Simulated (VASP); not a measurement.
# WC (Cm) in VASP: notebook, part 2 of 2

VASP 6.6.1. Earlier steps stand in the parts before.

## Step 3: Single point, PBEsol

The input, INCAR:

```
SYSTEM = WC
PREC = Accurate
ENCUT = 520
EDIFF = 1E-6
ISMEAR = 1
SIGMA = 0.2
LREAL = .FALSE.
LASPH = .TRUE.
NELM = 60
ALGO = Normal
ISIF = 2
LWAVE = .FALSE.
LCHARG = .FALSE.
GGA = PS
NBANDS = 16
```

The input, KPOINTS:

```
Automatic mesh
0
G
  18 18 16
  0 0 0
```

The input, POSCAR:

```
WC
1.0
    2.9005014360      0.0000000000      0.0000000000
   -1.4502507180      2.5119079273      0.0000000000
    0.0000000000      0.0000000000      2.8290000000
W C
1 1
Direct
    0.0000000000      0.0000000000      0.0000000000
    0.6818730851      0.3409365426      0.5114048138
```

Potentials or basis: VASP PAW PBE potentials, release 64 (W_sv, C).

Run with:

```console
> cat potpaw_PBE.64/W_sv/POTCAR potpaw_PBE.64/C/POTCAR > POTCAR
> mpirun -np 1 vasp_std > vasp.out
```

OUTCAR:

```text
SYSTEM = WC
   PREC = Accurate
   ENCUT = 520
   EDIFF = 1E-6
   ISMEAR = 1
   LREAL = .FALSE.
   LASPH = .TRUE.
   NELM = 60
   ISIF = 2
   GGA = PS

 ion  position               nearest neighbor table
   1  0.000  0.000  0.000-   2 2.16   2 2.16   2 2.20   2 2.20   2 2.20   2 2.24
   2  0.682  0.341  0.511-   1 2.16   1 2.16   1 2.20   1 2.20   1 2.20   1 2.24

  LATTYP: Found a hexagonal cell.
 ALAT       =     2.9005014360
 C/A-ratio  =     0.9753485949

  Lattice vectors:

 A1 = (   2.9005014360,   0.0000000000,   0.0000000000)
 A2 = (  -1.4502507180,   2.5119079273,   0.0000000000)
 A3 = (   0.0000000000,   0.0000000000,   2.8290000000)

Analysis of symmetry for initial positions (statically):
=====================================================================
 Subroutine PRICEL returns:
 Original cell was already a primitive cell.

 Routine SETGRP: Setting up the symmetry group for a
 hexagonal supercell.

 Subroutine GETGRP returns: Found  2 space group operations
 (whereof  2 operations were pure point group operations)
 out of a pool of 24 trial point group operations.

The static configuration has the point symmetry C_1h.

Analysis of symmetry for dynamics (positions and initial velocities):
=====================================================================
 Subroutine PRICEL returns:
 Original cell was already a primitive cell.

 Routine SETGRP: Setting up the symmetry group for a
 hexagonal supercell.

 Subroutine GETGRP returns: Found  2 space group operations
 (whereof  2 operations were pure point group operations)
 out of a pool of 24 trial point group operations.

The dynamic configuration has the point symmetry C_1h.

 Subroutine INISYM returns: Found  2 space group operations
 (whereof  2 operations are pure point group operations),
 and found     1 'primitive' translations

----------------------------------------------------------------------------------------

[... 111 lines left out ...]
     AMIX     =   0.40;   BMIX     =  1.00
     AMIX_MAG =   1.60;   BMIX_MAG =  1.00
  volume/ion in A,a.u.               =      10.31        69.55
  Fermi-wavevector in a.u.,A,eV,Ry     =   1.564813  2.957068 33.315762  2.448639
  Thomas-Fermi vector in A             =   2.667381
   LORBIT       =      0    0 simple, 1 ext, 2 COOP (PROOUT), +10 PAW based schemes
   GGA     = PS    functional components
   LHFCALC =     F    Hartree Fock is set to
   AEXX    =    0.0000 exact exchange contribution
   IVDW    =     0    specifies the selected vdW correction
   LEPSILON=     F    determine dielectric tensor
   LRPA    =     F    only Hartree local field effects (RPA)
 non-spin polarized calculation
 Methfessel and Paxton  Order N= 1 SIGMA  =   0.20
  energy-cutoff  :      520.00
  volume of cell :       20.61
 maximum number of plane-waves:       580
 NGX is ok and might be reduce to    24

 number of electron      18.0000001 magnetization

 Free energy of the ion-electron system (eV)
  ---------------------------------------------------
  ext. energy  EPLUGINS =         0.00000000
  ---------------------------------------------------
  free energy    TOTEN  =       -23.88068704 eV

  energy without entropy =      -23.88077690  energy(sigma->0) =      -23.88071699

 E-fermi :  11.0274     XC(G=0): -13.9645

 val. band max:       11.0268892936   @ k =   0.3333   0.3333   0.0625
 cond. band min:      11.0301424080   @ k =  -0.2222  -0.4444   0.0000
 fundamental gap:      0.0032531144
 Fermi energy:        11.0273963144

 k-point     1 :       0.0000    0.0000    0.0000
  band No.  band energies     occupation
      1     -62.8891      2.00000
      2     -26.8752      2.00000
      3     -26.7731      2.00000
      4     -26.7714      2.00000
      5      -3.4504      2.00000
      6       6.6381      2.00000
[... 433 lines left out ...]
      3     -26.8525      2.00000
      4     -26.8143      2.00000
      5      -2.8930      2.00000
      6       6.4540      2.00000
[... 8 lines left out ...]
     15      24.7291      0.00000
     16      28.7325      0.00000

 [... further k-points ...]

------------------------ aborting loop because EDIFF is reached ----------------------------------------

  FORCE on cell =-STRESS in cart. coord.  units (eV):
  Direction    XX          YY          ZZ          XY          YZ          ZX
  --------------------------------------------------------------------------------------
  -------------------------------------------------------------------------------------
  Total       -0.0206860      0.2077732      0.1912443     -0.1978515      0.0305052      0.0528365
  in kB       -1.6079702     16.1506626     14.8658389    -15.3794271      2.3712371      4.1070993
  external PRESSURE =       9.8028438 kB  Pullay stress =       0.0000000 kB

 VOLUME and BASIS-vectors are now :
 -----------------------------------------------------------------------------
  energy-cutoff  :      520.00
  volume of cell :       20.61
      direct lattice vectors                 reciprocal lattice vectors
     2.900501436  0.000000000  0.000000000     0.344767973  0.199051882  0.000000000
    -1.450250718  2.511907927  0.000000000     0.000000000  0.398103764  0.000000000
     0.000000000  0.000000000  2.829000000     0.000000000  0.000000000  0.353481796

 POSITION                                       TOTAL-FORCE (eV/Angst)
 -----------------------------------------------------------------------------------
      0.00000      0.00000      0.00000         0.509707      0.294280      0.472897
      1.48333      0.85640      1.44676        -0.509707     -0.294280     -0.472897
 -----------------------------------------------------------------------------------
    total drift:                               -0.000015     -0.000009     -0.000098

  FREE ENERGIE OF THE ION-ELECTRON SYSTEM (eV)
  ---------------------------------------------------
  free  energy   TOTEN  =       -23.8806870391 eV

  energy  without entropy=      -23.8807768960  energy(sigma->0) =      -23.88071699
```

stdout:

```text
POSCAR found type information on POSCAR W C
 POSCAR found :  2 types and       2 ions
 scaLAPACK will be used
 -----------------------------------------------------------------------------
|                                                                             |
|                                                                             |
|     You enforced a specific xc type in the INCAR file but a different       |
|     I HOPE YOU KNOW WHAT YOU ARE DOING!                                     |
|                                                                             |
 -----------------------------------------------------------------------------

 LDA part: xc-table for (Slater+PW92), standard interpolation
 POSCAR, INCAR and KPOINTS ok, starting setup
 FFT: planning ... GRIDC
 FFT: planning ... GRID_SOFT
 FFT: planning ... GRID
 WAVECAR not read
 entering main loop
```

It took 2.2 min on 1 thread of Intel Xeon Platinum 8559C (Emerald Rapids), shared host; peak memory 0.53 GiB.

Results:

```yaml
Free_energy: -23.8807 eV
Pressure: 1.0 GPa
Largest_force: 0.755 eV/Å
Band_gap_on_the_k_mesh: zero (bands 9 and 10 overlap by 1.13 eV)
```

Forces in eV/Å, atoms in the order of the input:
```
W    0.510  0.294  0.473
C   -0.510 -0.294 -0.473
```

Caveat: the cell differs from its parent crystal (all C atoms moved -0.050 Å, as atom 2 towards its neighbour atom 1 (W) at 2.192 Å); the PAW data sets were made with another functional, which shifts forces and pressure a little; spin-orbit coupling is left out, which moves the levels of the heavy elements.
